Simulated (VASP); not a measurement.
# InSe (P6/mmm) in VASP: relaxation of cell and atoms with r2SCAN

Aim: the relaxation of cell and atoms of InSe with r2SCAN.

All numbers are computed with VASP 6.6.1; they aren't measurements. Logs are shortened: lines on timing, memory, paths and dates and some standing lists are left out, and cuts for length are marked.

### 1 The cell of the first run

The structure is hexagonal, space group P6/mmm (No. 191). Conventional cell: a = 6.454 Å, b = 6.454 Å, c = 5.207 Å, α = 90.00°, β = 90.00°, γ = 120.00°. In (site symmetry mmm) has 6 Se at 3.20 to 3.23 Å and 4 In at 3.23 Å within 4.2 Å. Within 4.2 Å of Se (site symmetry 6/mmm) lie 6 In at 3.23 Å. Within 4.2 Å of Se (site symmetry -6m2) lie 6 In at 3.20 Å and 3 Se at 3.73 Å.

### 2 Relaxation of cell and atoms, r2SCAN

Contents of POSCAR:

```
InSe
1.0
    6.4537745278      0.0000000000      0.0000000000
   -3.2268872639      5.5891326914      0.0000000000
    0.0000000000      0.0000000000      5.2070226304
In Se
3 3
Direct
    0.5000000000      0.0000000000      0.0000000000
    0.5000000000      0.5000000000      0.0000000000
    0.0000000000      0.5000000000      0.0000000000
    0.0000000000      0.0000000000      0.0000000000
    0.3333333333      0.6666666667      0.5000000000
    0.6666666667      0.3333333333      0.5000000000
```

Contents of INCAR.step1:

```
ALGO = Normal
EDIFF = 1E-4
ENCUT = 600
GGA = PE
ISMEAR = 0
LASPH = True
LCHARG = False
LREAL = False
LWAVE = True
NELM = 60
PREC = Accurate
SIGMA = 0.1
```

Contents of INCAR.step2:

```
ALGO = Normal
EDIFF = 1E-6
EDIFFG = -0.04
ENCUT = 600
IBRION = 2
ISIF = 3
ISMEAR = 0
ISTART = 1
LASPH = True
LCHARG = False
LMIXTAU = True
LREAL = False
LWAVE = False
METAGGA = R2SCAN
NELM = 60
NSW = 90
PREC = Accurate
SIGMA = 0.1
```

Contents of KPOINTS:

```
k-points
0
Gamma
  3 3 4
```

Potentials or basis: VASP PAW PBE potentials, release 64 (In_d, Se).

Started as:

```bash
$ cat potpaw_PBE.64/In_d/POTCAR potpaw_PBE.64/Se/POTCAR > POTCAR
$ cp INCAR.step1 INCAR
$ mpirun -np 1 vasp_std > vasp.out
$ cp INCAR.step2 INCAR
$ mpirun -np 1 vasp_std > vasp.out
```

OUTCAR:

```text
EDIFF = 1E-6
   EDIFFG = -0.04
   ENCUT = 600
   IBRION = 2
   ISIF = 3
   ISMEAR = 0
   ISTART = 1
   LASPH = True
   LREAL = False
   METAGGA = R2SCAN
   NELM = 60
   NSW = 90
   PREC = Accurate

 ion  position               nearest neighbor table
   1  0.500  0.000  0.000-   5 3.20   6 3.20   5 3.20   6 3.20   4 3.23   4 3.23   2 3.23   2 3.23
                             3 3.23   3 3.23
   2  0.500  0.500  0.000-   5 3.20   6 3.20   5 3.20   6 3.20   3 3.23   3 3.23   4 3.23   1 3.23
                             1 3.23   4 3.23
   3  0.000  0.500  0.000-   5 3.20   6 3.20   5 3.20   6 3.20   2 3.23   2 3.23   4 3.23   4 3.23
                             1 3.23   1 3.23
   4  0.000  0.000  0.000-   1 3.23   1 3.23   3 3.23   3 3.23   2 3.23   2 3.23
   5  0.333  0.667  0.500-   3 3.20   3 3.20   1 3.20   1 3.20   2 3.20   2 3.20
   6  0.667  0.333  0.500-   3 3.20   3 3.20   1 3.20   1 3.20   2 3.20   2 3.20

  LATTYP: Found a hexagonal cell.
 ALAT       =     6.4537745278
 C/A-ratio  =     0.8068181818

  Lattice vectors:

 A1 = (   6.4537745278,   0.0000000000,   0.0000000000)
 A2 = (  -3.2268872639,   5.5891326914,   0.0000000000)
 A3 = (   0.0000000000,   0.0000000000,   5.2070226304)

Analysis of symmetry for initial positions (statically):
=====================================================================
 Subroutine PRICEL returns:
 Original cell was already a primitive cell.

 Routine SETGRP: Setting up the symmetry group for a
 hexagonal supercell.

 Subroutine GETGRP returns: Found 24 space group operations
 (whereof 24 operations were pure point group operations)
 out of a pool of 24 trial point group operations.

The static configuration has the point symmetry D_6h.

Analysis of symmetry for dynamics (positions and initial velocities):
=====================================================================
 Subroutine PRICEL returns:
 Original cell was already a primitive cell.

 Routine SETGRP: Setting up the symmetry group for a
 hexagonal supercell.

 Subroutine GETGRP returns: Found 24 space group operations
 (whereof 24 operations were pure point group operations)
 out of a pool of 24 trial point group operations.

The dynamic configuration has the point symmetry D_6h.

 Subroutine INISYM returns: Found 24 space group operations
 (whereof 24 operations are pure point group operations),
 and found     1 'primitive' translations

----------------------------------------------------------------------------------------

                                     Primitive cell

  volume of cell :     187.8225

  direct lattice vectors                    reciprocal lattice vectors
     6.453774528  0.000000000  0.000000000     0.154948084  0.089459318  0.000000000
    -3.226887264  5.589132691  0.000000000     0.000000000  0.178918636  0.000000000
     0.000000000  0.000000000  5.207022630     0.000000000  0.000000000  0.192048330

  length of vectors
     6.453774528  6.453774528  5.207022630     0.178918636  0.178918636  0.192048330

  position of ions in fractional coordinates (direct lattice)
     0.500000000  0.000000000  0.000000000
     0.500000000  0.500000000  0.000000000
     1.000000000  0.500000000  0.000000000
     0.000000000  0.000000000  0.000000000
     0.333333333  0.666666667  0.500000000
     0.666666667  0.333333333  0.500000000

  ion indices of the primitive-cell ions
   primitive index   ion index
                 1           1
                 2           2
                 3           3
                 4           4
                 5           5
                 6           6

----------------------------------------------------------------------------------------

 KPOINTS: k-points

Automatic generation of k-mesh.
 Grid dimensions read from file:
 generate k-points for:    3    3    4

 Generating k-lattice:

  Cartesian coordinates                     Fractional coordinates (reciprocal lattice)
     0.051649361  0.029819773  0.000000000     0.333333333 -0.000000000  0.000000000
     0.000000000  0.059639545  0.000000000     0.000000000  0.333333333  0.000000000
     0.000000000  0.000000000  0.048012082     0.000000000  0.000000000  0.250000000

  Length of vectors
     0.059639545  0.059639545  0.048012082

  Shift w.r.t. Gamma in fractional coordinates (k-lattice)
     0.000000000  0.000000000  0.000000000

 Subroutine IBZKPT returns following result:
 ===========================================

 Found      9 irreducible k-points:

 Following reciprocal coordinates:
            Coordinates               Weight
  0.000000  0.000000  0.000000      1.000000
  0.333333  0.000000  0.000000      6.000000
  0.333333  0.333333  0.000000      2.000000
  0.000000  0.000000  0.250000      2.000000
  0.333333  0.000000  0.250000     12.000000
  0.333333  0.333333  0.250000      4.000000
  0.000000  0.000000  0.500000      1.000000
  0.333333  0.000000  0.500000      6.000000
  0.333333  0.333333  0.500000      2.000000
   k-points           NKPTS =      9   k-points in BZ     NKDIM =      9   number of bands    NBANDS=     34
   number of dos      NEDOS =    301   number of ions     NIONS =      6
   total plane-waves  NPLWV = 122472
   dimension x,y,z NGX =    54 NGY =   54 NGZ =   42
   dimension x,y,z NGXF=   108 NGYF=  108 NGZF=   84
   ions per type =               3   3
   NGX,Y,Z   is equivalent  to a cutoff of  13.91, 13.91, 13.41 a.u.
   NGXF,Y,Z  is equivalent  to a cutoff of  27.82, 27.82, 26.82 a.u.
 SYSTEM =  unknown system
   PREC   = accura    normal or accurate (medium, high low for compatibility)
   ISTART =      1    job   : 0-new  1-cont  2-samecut
   ICHARG =      0    charge: 1-file 2-atom 10-const
   ISPIN  =      1    spin polarized calculation?
   LNONCOLLINEAR =      F non collinear calculations
   LSORBIT =      F    spin-orbit coupling
   LASPH  =      T    aspherical Exc in radial PAW
   ENCUT  =  600.0 eV  44.10 Ry    6.64 a.u.  12.89 12.89 10.40*2*pi/ulx,y,z
   NELM   =     60;   NELMIN=  2; NELMDL=  0     # of ELM steps
   EDIFF  = 0.1E-05   stopping-criterion for ELM
   LREAL  =      F    real-space projection
   EDIFFG = -.4E-01   stopping-criterion for IOM
   NSW    =     90    number of steps for IOM
   IBRION =      2    ionic relax: 0-MD 1-quasi-New 2-CG
   NFREE  =      1    steps in history (QN), initial steepest desc. (CG)
   ISIF   =      3    stress and relaxation
   ISYM   =      2    0-nonsym 1-usesym 2-fastsym
   POTIM  = 0.5000    time-step for ionic-motion
   TEBEG  =    0.0;   TEEND  =   0.0 temperature during run
   PSTRESS=    0.0 pullay stress
   NELECT =      57.0000    total number of electrons
   NUPDOWN=      -1.0000    fix difference up-down
   EMIN   =  10.00;   EMAX   =-10.00  energy-range for DOS
   EFERMI =   0.00;   METHOD = LEGACY
   ISMEAR =     0;   SIGMA  =   0.10  broadening in eV -4-tet -1-fermi 0-gaus
   EFERMI_NEDOS =   21; number of points for ismear=-14 and -15
   IALGO  =     38    algorithm
   IMIX   =      4    mixing-type and parameters
     AMIX     =   0.40;   BMIX     =  1.00
     AMIX_MAG =   1.60;   BMIX_MAG =  1.00
  volume/ion in A,a.u.               =      31.30       211.25
  Fermi-wavevector in a.u.,A,eV,Ry     =   1.100147  2.078976 16.467438  1.210323
  Thomas-Fermi vector in A             =   2.236553
   LORBIT       =      0    0 simple, 1 ext, 2 COOP (PROOUT), +10 PAW based schemes
   METAGGA = R2SCAN    functional components
   LHFCALC =     F    Hartree Fock is set to
   AEXX    =    0.0000 exact exchange contribution
   IVDW    =     0    specifies the selected vdW correction
   LEPSILON=     F    determine dielectric tensor
   LRPA    =     F    only Hartree local field effects (RPA)
 conjugate gradient relaxation of ions
 non-spin polarized calculation
 Gauss-broadening in eV      SIGMA  =   0.10
  energy-cutoff  :      600.00
  volume of cell :      187.82
 maximum number of plane-waves:      6291
 NGX is ok and might be reduce to    54

--------------------------------------- Ionic step        1  -------------------------------------------

 number of electron      57.0000001 magnetization

 Free energy of the ion-electron system (eV)
  ---------------------------------------------------
  ext. energy  EPLUGINS =         0.00000000
  ---------------------------------------------------
  free energy    TOTEN  =      -110.32470695 eV

  energy without entropy =     -110.30134308  energy(sigma->0) =     -110.31302502

------------------------ aborting loop because EDIFF is reached ----------------------------------------

  FORCE on cell =-STRESS in cart. coord.  units (eV):
  Direction    XX          YY          ZZ          XY          YZ          ZX
  --------------------------------------------------------------------------------------
  -------------------------------------------------------------------------------------
  Total       -2.8137232     -2.8137232    -13.2388944      0.0000000     -0.0000000      0.0000000
  in kB      -24.0018255    -24.0018255   -112.9313778      0.0000000     -0.0000000      0.0000000
  external PRESSURE =     -53.6450096 kB  Pullay stress =       0.0000000 kB
[... 185 lines left out ...]
  energy  without entropy=     -111.8839120748  energy(sigma->0) =     -111.89344917

--------------------------------------- Ionic step        6  -------------------------------------------

 number of electron      56.9999999 magnetization

 E-fermi :   4.8632     XC(G=0): -10.1216

 val. band max:        4.8224716873   @ k =   0.3333   0.0000   0.0000
 cond. band min:       4.8802644961   @ k =   0.0000   0.0000   0.0000
 fundamental gap:      0.0577928088
 Fermi energy:         4.8631581796

 k-point     1 :       0.0000    0.0000    0.0000
  band No.  band energies     occupation
      1     -10.9172      2.00000
      2     -10.5206      2.00000
      3     -10.4580      2.00000
      4     -10.4476      2.00000
      5     -10.4476      2.00000
      6     -10.2678      2.00000
[... 359 lines left out ...]
  energy  without entropy=     -111.8954621669  energy(sigma->0) =     -111.90872953

--------------------------------------- Ionic step        7  -------------------------------------------

 number of electron      57.0000011 magnetization

 E-fermi :   4.1717     XC(G=0):  -9.8287

 val. band max:        4.1574329473   @ k =   0.3333   0.0000   0.0000
 cond. band min:       4.2091523622   @ k =   0.0000   0.0000   0.0000
 fundamental gap:      0.0517194148
 Fermi energy:         4.1717278189

 k-point     1 :       0.0000    0.0000    0.0000
  band No.  band energies     occupation
      1     -11.2879      2.00000
      2     -11.0104      2.00000
      3     -10.9728      2.00000
      4     -10.9728      2.00000
      5     -10.9617      2.00000
      6     -10.8070      2.00000
[... 399 lines left out ...]
  energy  without entropy=     -111.9360451079  energy(sigma->0) =     -111.95138384

--------------------------------------- Ionic step        9  -------------------------------------------

 number of electron      57.0000019 magnetization

 Free energy of the ion-electron system (eV)
  ---------------------------------------------------
  ext. energy  EPLUGINS =         0.00000000
  ---------------------------------------------------
  free energy    TOTEN  =      -111.96831739 eV

  energy without entropy =     -111.93679685  energy(sigma->0) =     -111.95255712

 E-fermi :   4.3667     XC(G=0):  -9.9035

 val. band max:        4.3551372609   @ k =   0.0000   0.0000   0.2500
 cond. band min:       4.4007230289   @ k =   0.0000   0.0000   0.0000
 fundamental gap:      0.0455857681
 Fermi energy:         4.3667438441

 k-point     1 :       0.0000    0.0000    0.0000
  band No.  band energies     occupation
      1     -11.1899      2.00000
      2     -10.8780      2.00000
      3     -10.8297      2.00000
      4     -10.8297      2.00000
      5     -10.8241      2.00000
      6     -10.6629      2.00000
[... 355 lines left out ...]
  FREE ENERGIE OF THE ION-ELECTRON SYSTEM (eV)
  ---------------------------------------------------
  free  energy   TOTEN  =      -111.9683173851 eV

  energy  without entropy=     -111.9367968514  energy(sigma->0) =     -111.95255712

 reached required accuracy - stopping structural energy minimisation
```

Wall time 40 min (1 thread of Intel Xeon Platinum 8488C (Sapphire Rapids), shared host); peak memory 0.42 GiB.

What came out:

```
Free energy                           : -111.9683 eV
Relaxed volume                        : 27.26 Å³/atom
Relaxed cell                          : a = 6.654 Å, b = 6.654 Å, c = 4.266 Å, α = 90.00°, β = 90.00°, γ = 120.00°
Space group after relaxing (to 0.1 Å) : P6/mmm (No. 191)
Energy gained by relaxing             : 273.9 meV/atom
Ionic steps                           : 9
Pressure after relaxing               : 0.0 GPa
Band gap on the k mesh                : zero (an odd number of electrons rules out a gap without spin polarisation)
```

The path:
| step | energy change (eV) | largest force (eV/Å) | pressure (GPa) | volume (Å³) |
| --- | --- | --- | --- | --- |
| 1 | 0.0000 | 0.0000 | -5.36 | 187.82 |
| 2 | -1.2058 | 0.0000 | -0.45 | 160.32 |
| 3 | -1.2955 | 0.0000 | 1.81 | 154.26 |
| 4 | -1.3022 | 0.0000 | 2.61 | 152.41 |
| 5 | -1.5783 | 0.0000 | 2.09 | 155.56 |
| 6 | -1.5973 | 0.0000 | 2.20 | 156.55 |
| 7 | -1.6344 | 0.0000 | -0.77 | 166.14 |
| 8 | -1.6420 | 0.0000 | 0.03 | 163.21 |
| 9 | -1.6436 | 0.0000 | 0.02 | 163.58 |

Final structure:
```
In Se
1.0
     6.65381    0.00000    0.00000
    -3.32691    5.76237    0.00000
     0.00000    0.00000    4.26641
In Se
3 3
Direct
  0.50000 0.00000 0.00000
  0.50000 0.50000 0.00000
  0.00000 0.50000 0.00000
  0.00000 0.00000 0.00000
  0.33333 0.66667 0.50000
  0.66667 0.33333 0.50000
```

Caveat: the k points lie up to 0.37 Å⁻¹ apart in the final cell, too coarse for converged energies and pressures of a metal; a cell axis changed by over 15 % at a fixed basis, so the end point is rough; the PAW data sets were made with another functional, which shifts forces and pressure a little; spin-orbit coupling is left out, which moves the levels of the heavy elements; an odd number of electrons without spin polarisation forces a metal; a magnetic or distorted state may lie lower.

The gap in the log of VASP goes by the Fermi energy; the results here count the filled bands.